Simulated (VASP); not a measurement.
# AgCl (F-43m) in VASP: further runs

AgCl is run at these levels: PBE; tasks: single point.

Everything below comes from runs of VASP 6.6.1. Logs are shortened: lines on timing, memory, paths and dates and some standing lists are left out, and cuts for length are marked.

**1. The cell of the first run**

Symmetry: F-43m, No. 216, cubic system. Conventional cell: a = 6.041 Å, b = 6.041 Å, c = 6.041 Å, α = 90.00°, β = 90.00°, γ = 90.00°. Within 3.5 Å of Ag (site symmetry -43m) lie 4 Cl at 2.62 Å. Within 3.5 Å of Cl (site symmetry -43m) lie 4 Ag at 2.62 Å.

**2. Single point, PBE**

Input file INCAR:

```
PREC     = Accurate       # precision mode
ENCUT    = 500            # plane-wave cutoff, eV
EDIFF    = 1E-6           # SCF threshold, eV
ISMEAR   = 0              # smearing method
SIGMA    = 0.05           # smearing width, eV
LREAL    = F              # projectors in reciprocal space
LASPH    = T              # aspherical terms in the spheres
NELM     = 120            # most SCF steps
ALGO     = Normal         # electronic algorithm
ISIF     = 2              # what is computed and relaxed
LWAVE    = F              # write WAVECAR
LCHARG   = F              # write CHGCAR
GGA      = PE             # functional
NBANDS   = 16             # bands
GGA_COMPAT= F
```

Input file KPOINTS:

```
regular mesh
0
Gamma
  6 6 6
```

Input file POSCAR:

```
AgCl
1.0
    0.0000000000      3.0206907374      3.0206907374
    3.0206907374      0.0000000000      3.0206907374
    3.0206907374      3.0206907374      0.0000000000
Ag Cl
1 1
Direct
    0.0000000000      0.0000000000      0.0000000000
    0.2500000000      0.2500000000      0.2500000000
```

Potentials or basis: VASP PAW PBE potentials, release 64 (Ag, Cl).

Started as:

```bash
$ cat potpaw_PBE.64/Ag/POTCAR potpaw_PBE.64/Cl/POTCAR > POTCAR
$ mpirun -np 1 vasp_std > vasp.out
```

OUTCAR:

```text
PREC = Accurate
   ENCUT = 500
   EDIFF = 1E-6
   ISMEAR = 0
   LREAL = F
   LASPH = T
   NELM = 120
   ISIF = 2
   GGA = PE

 ion  position               nearest neighbor table
   1  0.000  0.000  0.000-   2 2.62   2 2.62   2 2.62   2 2.62
   2  0.250  0.250  0.250-   1 2.62   1 2.62   1 2.62   1 2.62

  LATTYP: Found a face centered cubic cell.
 ALAT       =     6.0413814748

  Lattice vectors:

 A1 = (   0.0000000000,   3.0206907374,   3.0206907374)
 A2 = (   3.0206907374,   0.0000000000,   3.0206907374)
 A3 = (   3.0206907374,   3.0206907374,   0.0000000000)

Analysis of symmetry for initial positions (statically):
=====================================================================
 Subroutine PRICEL returns:
 Original cell was already a primitive cell.

 Routine SETGRP: Setting up the symmetry group for a
 face centered cubic supercell.

 Subroutine GETGRP returns: Found 24 space group operations
 (whereof 24 operations were pure point group operations)
 out of a pool of 48 trial point group operations.

The static configuration has the point symmetry T_d .

Analysis of symmetry for dynamics (positions and initial velocities):
=====================================================================
 Subroutine PRICEL returns:
 Original cell was already a primitive cell.

 Routine SETGRP: Setting up the symmetry group for a
 face centered cubic supercell.

 Subroutine GETGRP returns: Found 24 space group operations
 (whereof 24 operations were pure point group operations)
 out of a pool of 48 trial point group operations.

The dynamic configuration has the point symmetry T_d .

 Subroutine INISYM returns: Found 24 space group operations
 (whereof 24 operations are pure point group operations),
 and found     1 'primitive' translations

----------------------------------------------------------------------------------------

                                     Primitive cell

  volume of cell :      55.1250

  direct lattice vectors                    reciprocal lattice vectors
     0.000000000  3.020690737  3.020690737    -0.165525055  0.165525055  0.165525055
     3.020690737  0.000000000  3.020690737     0.165525055 -0.165525055  0.165525055
     3.020690737  3.020690737  0.000000000     0.165525055  0.165525055 -0.165525055

  length of vectors
     4.271901809  4.271901809  4.271901809     0.286697805  0.286697805  0.286697805

[... 69 lines left out ...]
   ENCUT  =  500.0 eV  36.75 Ry    6.06 a.u.   7.79  7.79  7.79*2*pi/ulx,y,z
   NELM   =    120;   NELMIN=  2; NELMDL= -5     # of ELM steps
   EDIFF  = 0.1E-05   stopping-criterion for ELM
   LREAL  =      F    real-space projection
   EDIFFG = 0.1E-04   stopping-criterion for IOM
   NSW    =      0    number of steps for IOM
   IBRION =     -1    ionic relax: 0-MD 1-quasi-New 2-CG
   NFREE  =      0    steps in history (QN), initial steepest desc. (CG)
   ISIF   =      2    stress and relaxation
   ISYM   =      2    0-nonsym 1-usesym 2-fastsym
   POTIM  = 0.5000    time-step for ionic-motion
   TEBEG  =    0.0;   TEEND  =   0.0 temperature during run
   PSTRESS=    0.0 pullay stress
   NELECT =      18.0000    total number of electrons
   NUPDOWN=      -1.0000    fix difference up-down
   EMIN   =  10.00;   EMAX   =-10.00  energy-range for DOS
   EFERMI =   0.00;   METHOD = LEGACY
   ISMEAR =     0;   SIGMA  =   0.05  broadening in eV -4-tet -1-fermi 0-gaus
   EFERMI_NEDOS =   21; number of points for ismear=-14 and -15
   IALGO  =     38    algorithm
   IMIX   =      4    mixing-type and parameters
     AMIX     =   0.40;   BMIX     =  1.00
     AMIX_MAG =   1.60;   BMIX_MAG =  1.00
  volume/ion in A,a.u.               =      27.56       186.00
  Fermi-wavevector in a.u.,A,eV,Ry     =   1.127326  2.130337 17.291144  1.270863
  Thomas-Fermi vector in A             =   2.264011
   LORBIT       =      0    0 simple, 1 ext, 2 COOP (PROOUT), +10 PAW based schemes
   GGA     = PE    functional components
   LHFCALC =     F    Hartree Fock is set to
   AEXX    =    0.0000 exact exchange contribution
   IVDW    =     0    specifies the selected vdW correction
   LEPSILON=     F    determine dielectric tensor
   LRPA    =     F    only Hartree local field effects (RPA)
 non-spin polarized calculation
 Gauss-broadening in eV      SIGMA  =   0.05
  energy-cutoff  :      500.00
  volume of cell :       55.13
 maximum number of plane-waves:      1420
   NGX = 15   NGY = 15   NGZ = 15

 number of electron      17.9999993 magnetization

 Free energy of the ion-electron system (eV)
  ---------------------------------------------------
  ext. energy  EPLUGINS =         0.00000000
  ---------------------------------------------------
  free energy    TOTEN  =        -5.45270755 eV

  energy without entropy =       -5.45270755  energy(sigma->0) =       -5.45270755

 E-fermi :   1.7337     XC(G=0):  -8.4114

 val. band max:        1.4863552158   @ k =   0.0000   0.0000   0.0000
 cond. band min:       2.7692640309   @ k =   0.0000   0.0000   0.0000
 fundamental gap:      1.2829088151
 Fermi energy:         1.7337383268

 k-point     1 :       0.0000    0.0000    0.0000
  band No.  band energies     occupation
      1     -13.2258      2.00000
      2      -2.4466      2.00000
      3      -2.4466      2.00000
      4      -2.4466      2.00000
      5      -0.5552      2.00000
      6      -0.5552      2.00000
[... 281 lines left out ...]
      3      -2.1359      2.00000
      4      -1.9432      2.00000
      5      -0.5565      2.00000
      6      -0.3727      2.00000
[... 8 lines left out ...]
     15      14.9652      0.00000
     16      15.0243      0.00000

------------------------ aborting loop because EDIFF is reached ----------------------------------------

  FORCE on cell =-STRESS in cart. coord.  units (eV):
  Direction    XX          YY          ZZ          XY          YZ          ZX
  --------------------------------------------------------------------------------------
  -------------------------------------------------------------------------------------
  Total        0.0596550      0.0596550      0.0596550     -0.0000000      0.0000000      0.0000000
  in kB        1.7338388      1.7338388      1.7338388     -0.0000000      0.0000000      0.0000000
  external PRESSURE =       1.7338388 kB  Pullay stress =       0.0000000 kB

 VOLUME and BASIS-vectors are now :
 -----------------------------------------------------------------------------
  energy-cutoff  :      500.00
  volume of cell :       55.13
      direct lattice vectors                 reciprocal lattice vectors
     0.000000000  3.020690737  3.020690737    -0.165525055  0.165525055  0.165525055
     3.020690737  0.000000000  3.020690737     0.165525055 -0.165525055  0.165525055
     3.020690737  3.020690737  0.000000000     0.165525055  0.165525055 -0.165525055

 POSITION                                       TOTAL-FORCE (eV/Angst)
 -----------------------------------------------------------------------------------
      0.00000      0.00000      0.00000         0.000000      0.000000      0.000000
      1.51035      1.51035      1.51035        -0.000000     -0.000000     -0.000000
 -----------------------------------------------------------------------------------
    total drift:                               -0.000000     -0.000000     -0.000000

  FREE ENERGIE OF THE ION-ELECTRON SYSTEM (eV)
  ---------------------------------------------------
  free  energy   TOTEN  =        -5.4527075523 eV

  energy  without entropy=       -5.4527075523  energy(sigma->0) =       -5.45270755
```

stdout:

```text
POSCAR found type information on POSCAR AgCl
 POSCAR found :  2 types and       2 ions
 scaLAPACK will be used
 LDA part: xc-table for (Slater+PW92), standard interpolation
 POSCAR, INCAR and KPOINTS ok, starting setup
 FFT: planning ... GRIDC
 FFT: planning ... GRID_SOFT
 FFT: planning ... GRID
 WAVECAR not read
 entering main loop
```

Run time: 11 s. Hardware: 1 thread of AMD EPYC 7R43 (Zen 3), shared host; peak memory 0.14 GiB.

Results:

| Property | Result |
| --- | --- |
| Free energy | -5.4527 eV |
| Pressure | 0.2 GPa |
| Band gap on the k mesh | 1.28 eV |

**3. Single point, PBE**

This run uses another cell than the first one, of 32.12 Å³/atom.

Input file INCAR:

```
  ALGO = Normal
  EDIFF = 1E-6
  ENCUT = 500
  GGA = PE
  GGA_COMPAT = False
  ISIF = 2
  ISMEAR = 0
  LASPH = True
  LCHARG = True
  LELF = True
  LREAL = False
  LVHAR = True
  LWAVE = False
  NBANDS = 16
  NELM = 120
  PREC = Accurate
  SIGMA = 0.05
```

Input file KPOINTS:

```
k-points
0
Gamma
  6 6 6
```

Input file POSCAR:

```
AgCl
1.0
    0.0000000000      3.1786596421      3.1786596421
    3.1786596421      0.0000000000      3.1786596421
    3.1786596421      3.1786596421      0.0000000000
Ag Cl
1 1
Direct
    0.0000000000      0.0000000000      0.0000000000
    0.2500000000      0.2500000000      0.2500000000
```

Potentials or basis: VASP PAW PBE potentials, release 64 (Ag, Cl).

Started as:

```bash
$ cat potpaw_PBE.64/Ag/POTCAR potpaw_PBE.64/Cl/POTCAR > POTCAR
$ mpirun -np 1 vasp_std > vasp.out
```

Wall time 18 s (1 thread of AMD EPYC 7R43 (Zen 3), shared host); peak memory 0.17 GiB.

Results (log left out):

* Free energy: -5.3575 eV
* Pressure: -3.1 GPa
* Band gap on the k mesh: 1.46 eV

Levels at points of the mesh, in eV from the valence-band top:
```tsv
k point	band 6	band 7	band 8	band 9	band 10	band 11	band 12	band 13
(0.00, 0.00, 0.00)	-1.64	0.00	0.00	0.00	1.46	8.19	8.19	8.19
(0.50, 0.00, 0.00)	-1.60	-1.55	-0.41	-0.41	3.69	6.49	8.47	8.47
(0.50, 0.50, 0.00)	-1.55	-1.33	-0.99	-0.99	4.99	5.14	8.65	9.97
```

Caveat: the cell stands under tension.

**4. Single point, PBE**

This run uses another cell than the first one, of 31.31 Å³/atom.

Input file INCAR:

```
SYSTEM = AgCl
PREC     = Accurate       ! precision mode
ENCUT    = 500            ! plane-wave cutoff, eV
EDIFF    = 1E-6           ! SCF threshold, eV
ISMEAR   = 0              ! smearing method
SIGMA    = 0.05           ! smearing width, eV
LREAL    = .FALSE.        ! projectors in reciprocal space
LASPH    = .TRUE.         ! aspherical terms in the spheres
NELM     = 120            ! most SCF steps
ALGO     = Normal         ! electronic algorithm
ISIF     = 2              ! what is computed and relaxed
LWAVE    = .FALSE.        ! write WAVECAR
LCHARG   = .FALSE.        ! write CHGCAR
GGA      = PE             ! functional
NBANDS   = 16             ! bands
GGA_COMPAT= .FALSE.
```

Input file KPOINTS:

```
Automatic mesh
0
G
  6 6 6
  0 0 0
```

Input file POSCAR:

```
AgCl
1.0
    0.0000000000      3.1518928658      3.1518928658
    3.1518928658      0.0000000000      3.1518928658
    3.1518928658      3.1518928658      0.0000000000
Ag Cl
1 1
Direct
    0.0000000000      0.0000000000      0.0000000000
    0.2500000000      0.2500000000      0.2500000000
```

Started as:

```bash
$ cat potpaw_PBE.64/Ag/POTCAR potpaw_PBE.64/Cl/POTCAR > POTCAR
$ mpirun -np 1 vasp_std > vasp.out
```

It took 17 s on 1 thread of AMD EPYC 7R43 (Zen 3), shared host; peak memory 0.17 GiB.

It converged, with:

- Free energy: -5.3862 eV
- Pressure: -2.7 GPa
- Band gap on the k mesh: 1.43 eV

Levels at points of the mesh, in eV from the valence-band top:
```tsv
k point	band 5	band 6	band 7	band 8	band 9	band 10	band 11	band 12	band 13	band 14
(0.00, 0.00, 0.00)	-1.70	-1.70	0.00	0.00	0.00	1.43	8.18	8.18	8.18	12.11
(0.50, 0.00, 0.00)	-1.65	-1.65	-1.60	-0.43	-0.43	3.71	6.52	8.47	8.47	11.66
(0.50, 0.50, 0.00)	-1.66	-1.60	-1.37	-1.03	-1.03	5.05	5.10	8.65	10.06	10.06
```

(Continued in part 2 of 2.)
